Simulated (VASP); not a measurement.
# ZrC (rock salt type) (Fm-3m) in VASP: single point with HSE06

Aim: the single point of ZrC (rock salt type) with HSE06.

Program: VASP 6.6.1. These are calculated values, not measurements. Logs are shortened: lines on timing, memory, paths and dates and some standing lists are left out, and cuts for length are marked.

**1. The cell of the first run**

The structure is cubic, space group Fm-3m (No. 225). The conventional cell has a = 4.772 Å, b = 4.772 Å, c = 4.772 Å, α = 90.00°, β = 90.00°, γ = 90.00°. Zr (site symmetry m-3m) has 6 C at 2.39 Å within 3.2 Å. C (site symmetry m-3m) has 6 Zr at 2.39 Å within 3.2 Å.

**2. Single point, HSE06**

File POSCAR:

```
ZrC
1.0
    0.0000000000      2.3859903960      2.3859903960
    2.3859903960      0.0000000000      2.3859903960
    2.3859903960      2.3859903960      0.0000000000
Zr C
1 1
Direct
    0.0000000000      0.0000000000      0.0000000000
    0.5000000000      0.5000000000      0.5000000000
```

File INCAR.step1:

```
SYSTEM = ZrC
PREC = Accurate ; ENCUT = 520
EDIFF = 1E-5 ; ISMEAR = -1
SIGMA = 0.1 ; LREAL = .FALSE.
LASPH = .TRUE. ; NELM = 120
ALGO = Normal ; ISIF = 2
LWAVE = .TRUE. ; LCHARG = .FALSE.
GGA = PE ; NBANDS = 15
GGA_COMPAT = .FALSE.
```

File INCAR.step2:

```
SYSTEM = ZrC
PREC = Accurate ; ENCUT = 520
EDIFF = 1E-6 ; ISMEAR = -1
SIGMA = 0.1 ; LREAL = .FALSE.
LASPH = .TRUE. ; NELM = 120
ALGO = Normal ; ISIF = 2
LWAVE = .FALSE. ; LCHARG = .FALSE.
GGA = PE ; LHFCALC = .TRUE.
HFSCREEN = 0.2079 ; PRECFOCK = Normal
ISTART = 1 ; NBANDS = 15
GGA_COMPAT = .FALSE.
```

File KPOINTS:

```
regular mesh
0
G
  4 4 4
  0 0 0
```

Potentials or basis: VASP PAW PBE potentials, release 64 (Zr_sv, C).

Run with:

```console
> cat potpaw_PBE.64/Zr_sv/POTCAR potpaw_PBE.64/C/POTCAR > POTCAR
> cp INCAR.step1 INCAR
> mpirun -np 1 vasp_std > vasp.out
> cp INCAR.step2 INCAR
> mpirun -np 1 vasp_std > vasp.out
```

OUTCAR:

```text
SYSTEM = ZrC
   PREC = Accurate
   ENCUT = 520
   EDIFF = 1E-6
   ISMEAR = -1
   LREAL = .FALSE.
   LASPH = .TRUE.
   NELM = 120
   ISIF = 2
   GGA = PE
   LHFCALC = .TRUE.
   HFSCREEN = 0.2079
   PRECFOCK = Normal
   ISTART = 1

 ion  position               nearest neighbor table
   1  0.000  0.000  0.000-   2 2.39   2 2.39   2 2.39   2 2.39   2 2.39   2 2.39
   2  0.500  0.500  0.500-   1 2.39   1 2.39   1 2.39   1 2.39   1 2.39   1 2.39

  LATTYP: Found a face centered cubic cell.
 ALAT       =     4.7719807920

  Lattice vectors:

 A1 = (   0.0000000000,   2.3859903960,   2.3859903960)
 A2 = (   2.3859903960,   0.0000000000,   2.3859903960)
 A3 = (   2.3859903960,   2.3859903960,   0.0000000000)

Analysis of symmetry for initial positions (statically):
=====================================================================
 Subroutine PRICEL returns:
 Original cell was already a primitive cell.

 Routine SETGRP: Setting up the symmetry group for a
 face centered cubic supercell.

 Subroutine GETGRP returns: Found 48 space group operations
 (whereof 48 operations were pure point group operations)
 out of a pool of 48 trial point group operations.

The static configuration has the point symmetry O_h .

Analysis of symmetry for dynamics (positions and initial velocities):
=====================================================================
 Subroutine PRICEL returns:
 Original cell was already a primitive cell.

 Routine SETGRP: Setting up the symmetry group for a
 face centered cubic supercell.

 Subroutine GETGRP returns: Found 48 space group operations
 (whereof 48 operations were pure point group operations)
 out of a pool of 48 trial point group operations.

The dynamic configuration has the point symmetry O_h .

 Subroutine INISYM returns: Found 48 space group operations
 (whereof 48 operations are pure point group operations),
 and found     1 'primitive' translations

----------------------------------------------------------------------------------------

                                     Primitive cell

  volume of cell :      27.1666

  direct lattice vectors                    reciprocal lattice vectors
     0.000000000  2.385990396  2.385990396    -0.209556585  0.209556585  0.209556585
     2.385990396  0.000000000  2.385990396     0.209556585 -0.209556585  0.209556585
     2.385990396  2.385990396  0.000000000     0.209556585  0.209556585 -0.209556585

  length of vectors
     3.374299978  3.374299978  3.374299978     0.362962653  0.362962653  0.362962653

  position of ions in fractional coordinates (direct lattice)
     0.000000000  0.000000000  0.000000000
     0.500000000  0.500000000  0.500000000

  ion indices of the primitive-cell ions
   primitive index   ion index
                 1           1
                 2           2

----------------------------------------------------------------------------------------

 KPOINTS: regular mesh

Automatic generation of k-mesh.
 Grid dimensions read from file:
 generate k-points for:    4    4    4

 Generating k-lattice:

  Cartesian coordinates                     Fractional coordinates (reciprocal lattice)
    -0.052389146  0.052389146  0.052389146     0.250000000  0.000000000  0.000000000
     0.052389146 -0.052389146  0.052389146     0.000000000  0.250000000  0.000000000
     0.052389146  0.052389146 -0.052389146     0.000000000  0.000000000  0.250000000

  Length of vectors
     0.090740663  0.090740663  0.090740663

  Shift w.r.t. Gamma in fractional coordinates (k-lattice)
     0.000000000  0.000000000  0.000000000

 Subroutine IBZKPT returns following result:
 ===========================================

 Found      8 irreducible k-points:

 Following reciprocal coordinates:
            Coordinates               Weight
  0.000000  0.000000  0.000000      1.000000
  0.250000  0.000000  0.000000      8.000000
  0.500000  0.000000  0.000000      4.000000
  0.250000  0.250000  0.000000      6.000000
  0.500000  0.250000  0.000000     24.000000
 -0.250000  0.250000  0.000000     12.000000
  0.500000  0.500000  0.000000      3.000000
 -0.250000  0.500000  0.250000      6.000000
   k-points           NKPTS =      8   k-points in BZ     NKDIM =     64   number of bands    NBANDS=     15
   number of dos      NEDOS =    301   number of ions     NIONS =      2
   total plane-waves  NPLWV =  21952
   dimension x,y,z NGX =    28 NGY =   28 NGZ =   28
   dimension x,y,z NGXF=    56 NGYF=   56 NGZF=   56
   ions per type =               1   1
   NGX,Y,Z   is equivalent  to a cutoff of  13.80, 13.80, 13.80 a.u.
   NGXF,Y,Z  is equivalent  to a cutoff of  27.59, 27.59, 27.59 a.u.
 SYSTEM =  ZrC
   PREC   = accura    normal or accurate (medium, high low for compatibility)
   ISTART =      1    job   : 0-new  1-cont  2-samecut
   ICHARG =      0    charge: 1-file 2-atom 10-const
   ISPIN  =      1    spin polarized calculation?
   LNONCOLLINEAR =      F non collinear calculations
   LSORBIT =      F    spin-orbit coupling
   LASPH  =      T    aspherical Exc in radial PAW
   ENCUT  =  520.0 eV  38.22 Ry    6.18 a.u.   6.27  6.27  6.27*2*pi/ulx,y,z
   NELM   =    120;   NELMIN=  2; NELMDL=  0     # of ELM steps
   EDIFF  = 0.1E-05   stopping-criterion for ELM
   LREAL  =      F    real-space projection
   EDIFFG = 0.1E-04   stopping-criterion for IOM
   NSW    =      0    number of steps for IOM
   IBRION =     -1    ionic relax: 0-MD 1-quasi-New 2-CG
   NFREE  =      0    steps in history (QN), initial steepest desc. (CG)
   ISIF   =      2    stress and relaxation
   ISYM   =      3    0-nonsym 1-usesym 2-fastsym
   POTIM  = 0.5000    time-step for ionic-motion
   TEBEG  =    0.0;   TEEND  =   0.0 temperature during run
   PSTRESS=    0.0 pullay stress
   NELECT =      16.0000    total number of electrons
   NUPDOWN=      -1.0000    fix difference up-down
   EMIN   =  10.00;   EMAX   =-10.00  energy-range for DOS
   EFERMI =   0.00;   METHOD = LEGACY
   ISMEAR =    -1;   SIGMA  =   0.10  broadening in eV -4-tet -1-fermi 0-gaus
   EFERMI_NEDOS =   21; number of points for ismear=-14 and -15
   IALGO  =     38    algorithm
   IMIX   =      1    mixing-type and parameters
     AMIX     =   0.40;   BMIX     =  1.00
     AMIX_MAG =   1.60;   BMIX_MAG =  1.00
  volume/ion in A,a.u.               =      13.58        91.66
  Fermi-wavevector in a.u.,A,eV,Ry     =   1.372259  2.593194 25.621065  1.883095
  Thomas-Fermi vector in A             =   2.497882
   LORBIT       =      0    0 simple, 1 ext, 2 COOP (PROOUT), +10 PAW based schemes
   GGA     = PE    functional components
   LHFCALC =     T    Hartree Fock is set to
   PRECFOCK=normal    Normal, Fast or Accurate (Low or Medium for compatibility)
   ENCUT4O =  -1.0   cutoff for four orbital integrals eV
   NKREDX  =     1    reduce k-point grid by
   NKREDY  =     1    reduce k-point grid by
   NKREDZ  =     1    reduce k-point grid by
   AEXX    =    0.2500 exact exchange contribution
   HFSCREEN=    0.2079 screening length (either q_TF or 0.3 A-1)
   HFSCREENC=   0.2079 screening length for correlation (either q_TF or 0.3 A-1)
   ENCUTFOCK=  -1.0 apply spherical cutoff to Coloumb kernel
   IVDW    =     0    specifies the selected vdW correction
   LEPSILON=     F    determine dielectric tensor
   LRPA    =     F    only Hartree local field effects (RPA)
 non-spin polarized calculation
  energy-cutoff  :      520.00
  volume of cell :       27.17
 maximum number of plane-waves:       745
 NGX is ok and might be reduce to    28

 number of electron      16.0000000 magnetization

 Free energy of the ion-electron system (eV)
  ---------------------------------------------------
  ext. energy  EPLUGINS =         0.00000000
  ---------------------------------------------------
  free energy    TOTEN  =       -22.23232764 eV

  energy without entropy =      -22.20231436  energy(sigma->0) =      -22.21732100

 E-fermi :   8.7601     XC(G=0):  -9.7806

 val. band max:        8.6919656569   @ k =   0.2500   0.2500   0.0000
 cond. band min:       8.8000525694   @ k =   0.5000   0.5000   0.0000
 fundamental gap:      0.1080869125
 Fermi energy:         8.7601329178

 k-point     1 :       0.0000    0.0000    0.0000
  band No.  band energies     occupation
      1     -42.8609      2.00000
      2     -19.1829      2.00000
      3     -19.1829      2.00000
      4     -19.1829      2.00000
      5      -3.8520      2.00000
      6       9.9260      0.00002
      7       9.9260      0.00002
      8       9.9260      0.00002
      9      10.5788      0.00000
     10      10.5788      0.00000
     11      10.5788      0.00000
     12      12.1800      0.00000
     13      12.1800      0.00000
     14      16.6310      0.00000
     15      20.0695      0.00000

 k-point     2 :       0.2500    0.0000    0.0000
  band No.  band energies     occupation
      1     -42.8151      2.00000
      2     -19.6088      2.00000
      3     -19.2182      2.00000
      4     -19.2182      2.00000
      5      -2.5464      2.00000
      6       5.8424      2.00000
      7       6.9830      2.00000
      8       6.9830      2.00000
      9      12.1147      0.00000
     10      12.1147      0.00000
     11      12.2571      0.00000
     12      16.3351      0.00000
     13      16.3351      0.00000
     14      18.6073      0.00000
     15      22.6953      0.00000

 k-point     3 :       0.5000    0.0000    0.0000
  band No.  band energies     occupation
      1     -42.7687      2.00000
      2     -20.0053      2.00000
      3     -19.2528      2.00000
      4     -19.2528      2.00000
      5      -0.6754      2.00000
      6       2.9979      2.00000
      7       5.6593      2.00000
      8       5.6593      2.00000
      9      14.1704      0.00000
     10      14.1704      0.00000
     11      15.0285      0.00000
     12      15.8525      0.00000
     13      19.8664      0.00000
     14      19.8664      0.00000
     15      22.4106      0.00000

 k-point     4 :       0.2500    0.2500    0.0000
  band No.  band energies     occupation
      1     -42.7998      2.00000
      2     -19.5653      2.00000
      3     -19.3171      2.00000
      4     -19.3171      2.00000
      5      -2.5568      2.00000
      6       5.2183      2.00000
      7       8.4218      1.93438
      8       8.4218      1.93438
      9       8.6920      1.32822
     10      12.9443      0.00000
     11      14.2956      0.00000
     12      14.2956      0.00000
     13      15.9899      0.00000
     14      20.9357      0.00000
     15      24.1268      0.00000

 k-point     5 :       0.5000    0.2500    0.0000
  band No.  band energies     occupation
      1     -42.7533      2.00000
      2     -19.8396      2.00000
      3     -19.4740      2.00000
      4     -19.3534      2.00000
      5      -1.6927      2.00000
      6       4.7244      2.00000
      7       6.1162      2.00000
      8       6.9002      2.00000
      9      10.9869      0.00000
     10      14.6342      0.00000
     11      15.0705      0.00000
     12      16.7650      0.00000
     13      17.6597      0.00000
     14      20.5835      0.00000
     15      22.2444      0.00000

 k-point     6 :      -0.2500    0.2500    0.0000
  band No.  band energies     occupation
      1     -42.7688      2.00000
      2     -19.7668      2.00000
      3     -19.4983      2.00000
      4     -19.2557      2.00000
      5      -1.4846      2.00000
      6       4.2571      2.00000
      7       6.0476      2.00000
      8       6.3362      2.00000
      9      12.7445      0.00000
     10      13.8785      0.00000
     11      14.2655      0.00000
     12      15.5321      0.00000
     13      19.1428      0.00000
     14      19.7981      0.00000
     15      22.8518      0.00000

 k-point     7 :       0.5000    0.5000    0.0000
  band No.  band energies     occupation
      1     -42.7379      2.00000
      2     -19.8916      2.00000
      3     -19.4517      2.00000
      4     -19.4516      2.00000
      5      -2.5114      2.00000
      6       6.1963      2.00000
      7       7.4075      2.00000
      8       8.8001      0.80301
      9       8.8001      0.80301
     10      13.8700      0.00000
     11      15.3212      0.00000
     12      15.3212      0.00000
     13      17.4311      0.00000
     14      19.7050      0.00000
     15      21.8965      0.00000

 k-point     8 :      -0.2500    0.5000    0.2500
  band No.  band energies     occupation
      1     -42.7378      2.00000
      2     -19.6757      2.00000
      3     -19.6757      2.00000
      4     -19.4726      2.00000
      5      -1.8214      2.00000
      6       5.9551      2.00000
      7       6.1209      2.00000
      8       6.1209      2.00000
      9      12.8139      0.00000
     10      12.8139      0.00000
     11      15.3338      0.00000
     12      16.4718      0.00000
     13      16.5125      0.00000
     14      23.1453      0.00000
     15      23.2942      0.00000

------------------------ aborting loop because EDIFF is reached ----------------------------------------

  FORCE on cell =-STRESS in cart. coord.  units (eV):
  Direction    XX          YY          ZZ          XY          YZ          ZX
  --------------------------------------------------------------------------------------
  -------------------------------------------------------------------------------------
  Total       -1.8758163     -1.8758163     -1.8758163     -0.0000000      0.0000000     -0.0000000
  in kB     -110.6279380   -110.6279380   -110.6279380     -0.0000000      0.0000000     -0.0000000
  external PRESSURE =    -110.6279380 kB  Pullay stress =       0.0000000 kB

 VOLUME and BASIS-vectors are now :
 -----------------------------------------------------------------------------
  energy-cutoff  :      520.00
  volume of cell :       27.17
      direct lattice vectors                 reciprocal lattice vectors
     0.000000000  2.385990396  2.385990396    -0.209556585  0.209556585  0.209556585
     2.385990396  0.000000000  2.385990396     0.209556585 -0.209556585  0.209556585
     2.385990396  2.385990396  0.000000000     0.209556585  0.209556585 -0.209556585

 POSITION                                       TOTAL-FORCE (eV/Angst)
 -----------------------------------------------------------------------------------
      0.00000      0.00000      0.00000        -0.000000      0.000000      0.000000
      2.38599      2.38599      2.38599         0.000000     -0.000000     -0.000000
 -----------------------------------------------------------------------------------
    total drift:                                0.000000      0.000000      0.000000

  FREE ENERGIE OF THE ION-ELECTRON SYSTEM (eV)
  ---------------------------------------------------
  free  energy   TOTEN  =       -22.2323276354 eV

  energy  without entropy=      -22.2023143560  energy(sigma->0) =      -22.21732100
```

Run time: 6.9 min. Hardware: 1 thread of Intel Xeon 8481C, shared host; peak memory 0.26 GiB.

Results:

- Free energy: -22.2323 eV
- Pressure: -11.1 GPa
- Band gap on the k mesh: zero (bands 8 and 9 overlap by 1.23 eV)

Caveat: the k points lie up to 0.57 Å⁻¹ apart, too coarse for converged energies and pressures of a metal; the PAW data sets were made with another functional, which shifts forces and pressure a little.

The gap in the log of VASP goes by the Fermi energy; the results here count the filled bands.